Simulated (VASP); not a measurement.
Write the native input for VASP 6.6.1 that does the following.

```yaml
Task: single point
Functional: PBE
Potentials_or_basis: VASP PAW PBE potentials, release 64 (C, O)
Cutoff: 520 eV
k_mesh: 1 × 1 × 1
Occupations: gaussian, width 0.01 eV
Spin: no spin polarisation
Dipole_correction: no
Further_INCAR_settings: ALGO = Normal; EDIFF = 1e-06; NBANDS = 12; NELMDL = -8
```

The structure of CO lies in POSCAR:

```
CO
1.0
   10.0000000000      0.0000000000      0.0000000000
    0.0000000000     10.0000000000      0.0000000000
    0.0000000000      0.0000000000     11.0000000000
C O
1 1
Direct
    0.5000000000      0.5000000000      0.4543096913
    0.5000000000      0.5000000000      0.5575084905
```

One way to write it, as run:

INCAR

```
ALGO = Normal ; EDIFF = 1E-6
ENCUT = 520 ; GGA = PE
GGA_COMPAT = F ; ISIF = 2
ISMEAR = 0 ; LASPH = T
LCHARG = F ; LREAL = F
LWAVE = F ; NBANDS = 12
NELM = 120 ; NELMDL = -8
PREC = Accurate ; SIGMA = 0.01
```

KPOINTS

```
k-points
0
Gamma
  1 1 1
```

Potentials or basis: VASP PAW PBE potentials, release 64 (C, O).

Run with:

```bash
$ cat potpaw_PBE.64/C/POTCAR potpaw_PBE.64/O/POTCAR > POTCAR
$ mpirun -np 1 vasp_gam > vasp.out
```

Results of the run:

```yaml
Largest_force: 0.943 eV/Å
Gap_between_the_frontier_levels: 6.97 eV
```

Run time: 97 s on 1 thread of Intel Xeon 8481C (shared host), peak memory 0.83 GiB.
